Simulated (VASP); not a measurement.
# TaN (P6_3/mmc) in VASP: a series of runs, part 2 of 2

VASP 6.6.1.

## Step 3: Relaxation of shape and atoms at fixed volume, LDA, collinear spin (10.40 Å³/atom)

Input file INCAR:

```
PREC     = Accurate       # precision mode
ENCUT    = 600            # plane-wave cutoff, eV
EDIFF    = 1E-7           # SCF threshold, eV
ISMEAR   = 0              # smearing method
SIGMA    = 0.05           # smearing width, eV
LREAL    = False          # projectors in reciprocal space
LASPH    = True           # aspherical terms in the spheres
NELM     = 200            # most SCF steps
ALGO     = Normal         # electronic algorithm
ISIF     = 4              # what is computed and relaxed
LWAVE    = False          # write WAVECAR
LCHARG   = False          # write CHGCAR
ISPIN    = 2              # spin polarisation
MAGMOM   = 0.05 0.05 0 0  # initial moments
LORBIT   = 11             # projections on sites
LMAXMIX  = 4              # l up to which the mixer works
IBRION   = 2              # ionic algorithm
NSW      = 60             # ionic steps
EDIFFG   = -0.01          # ionic threshold
GGA_COMPAT= False        
NELMIN   = 4
```

Input file KPOINTS:

```
regular mesh
0
Gamma
  8 8 6
```

Input file POSCAR:

```
TaN
1.0
    2.8754528385      0.0000000000      0.0000000000
   -1.4377264192      2.4902152055      0.0000000000
    0.0000000000      0.0000000000      5.8092619326
Ta N
2 2
Direct
    0.0000000000      0.0000000000      0.0000000000
    0.0000000000      0.0000000000      0.5000000000
    0.3333333333      0.6666666667      0.2500000000
    0.6666666667      0.3333333333      0.7500000000
```

Potentials or basis: VASP PAW LDA potentials, release 64 (Ta_pv, N).

Command:

```
$ cat potpaw_LDA.64/Ta_pv/POTCAR potpaw_LDA.64/N/POTCAR > POTCAR
$ mpirun -np 1 vasp_std > vasp.out
```

OUTCAR:

```text
PREC = Accurate
   ENCUT = 600
   EDIFF = 1E-7
   ISMEAR = 0
   LREAL = False
   LASPH = True
   NELM = 200
   ISIF = 4
   ISPIN = 2
   LORBIT = 11
   IBRION = 2
   NSW = 60
   EDIFFG = -0.01
   NELMIN = 4

 ion  position               nearest neighbor table
   1  0.000  0.000  0.000-   3 2.21   4 2.21   3 2.21   4 2.21   4 2.21   3 2.21   2 2.90   2 2.90

   2  0.000  0.000  0.500-   3 2.21   4 2.21   3 2.21   4 2.21   4 2.21   3 2.21   1 2.90   1 2.90

   3  0.333  0.667  0.250-   1 2.21   2 2.21   1 2.21   2 2.21   1 2.21   2 2.21
   4  0.667  0.333  0.750-   1 2.21   2 2.21   1 2.21   2 2.21   1 2.21   2 2.21

  LATTYP: Found a hexagonal cell.
 ALAT       =     2.8754528385
 C/A-ratio  =     2.0202946314

  Lattice vectors:

 A1 = (   2.8754528385,   0.0000000000,   0.0000000000)
 A2 = (  -1.4377264192,   2.4902152055,   0.0000000000)
[... 1321 lines left out ...]

  FORCE on cell =-STRESS in cart. coord.  units (eV):
  Direction    XX          YY          ZZ          XY          YZ          ZX
  --------------------------------------------------------------------------------------
  -------------------------------------------------------------------------------------
  Total        0.4950136      0.4950136      0.5241240      0.0000000     -0.0000000      0.0000000
  in kB       19.0661776     19.0661776     20.1874060      0.0000000     -0.0000000      0.0000000
  external PRESSURE =      19.4399204 kB  Pullay stress =       0.0000000 kB

 VOLUME and BASIS-vectors are now :
 -----------------------------------------------------------------------------
  energy-cutoff  :      600.00
  volume of cell :       41.60
      direct lattice vectors                 reciprocal lattice vectors
     2.875452839  0.000000000  0.000000000     0.347771310  0.200785859  0.000000000
    -1.437726419  2.490215206  0.000000000     0.000000000  0.401571719  0.000000000
     0.000000000  0.000000000  5.809261933     0.000000000  0.000000000  0.172138907

 POSITION                                       TOTAL-FORCE (eV/Angst)
 -----------------------------------------------------------------------------------
      0.00000      0.00000      0.00000         0.000000      0.000000     -0.000000
      0.00000      0.00000      2.90463         0.000000      0.000000     -0.000000
     -0.00000      1.66014      1.45232        -0.000000      0.000000      0.000000
      1.43773      0.83007      4.35695         0.000000      0.000000     -0.000000
 -----------------------------------------------------------------------------------
    total drift:                               -0.000000      0.000000      0.000000

  FREE ENERGIE OF THE ION-ELECTRON SYSTEM (eV)
  ---------------------------------------------------
  free  energy   TOTEN  =       -48.6044130459 eV

  energy  without entropy=      -48.6027103394  energy(sigma->0) =      -48.60356169

 reached required accuracy - stopping structural energy minimisation

 total charge

# of ion       s       p       d       tot
------------------------------------------
    1        0.306   6.261   2.548   9.115
    2        0.306   6.261   2.548   9.115
    3        1.218   2.489   0.000   3.707
    4        1.218   2.489   0.000   3.707
--------------------------------------------------
tot          3.049  17.500   5.095  25.644

 magnetization (x)

# of ion       s       p       d       tot
------------------------------------------
    1       -0.000   0.000   0.000   0.000
    2       -0.000   0.000   0.000   0.000
    3       -0.000  -0.000   0.000  -0.000
    4       -0.000  -0.000   0.000  -0.000
--------------------------------------------------
tot         -0.000   0.000   0.000   0.000
```

Run time: 87 s. Hardware: 1 thread of Oxide Virtual Turin-like, shared host; peak memory 0.17 GiB.

What came out:

| Property | Result |
| --- | --- |
| Free energy | -48.6044 eV |
| Pressure after relaxing | 1.9 GPa |
| Band gap on the k mesh | zero (filled and empty bands overlap) |
| Net moment | 0.00 μB per cell |
| Valence electrons inside the program's atomic spheres | Ta 9.12; N 3.71 |

Final structure:
```xyz
4
Lattice="2.8755 0.0000 0.0000 -1.4377 2.4902 0.0000 0.0000 0.0000 5.8093" Properties=species:S:1:pos:R:3 pbc="T T T"
Ta    0.0000    0.0000    0.0000
Ta    0.0000    0.0000    2.9046
N     0.0000    1.6601    1.4523
N     1.4377    0.8301    4.3569
```

Caveat: spin-orbit coupling is left out, which moves the levels of the heavy elements.
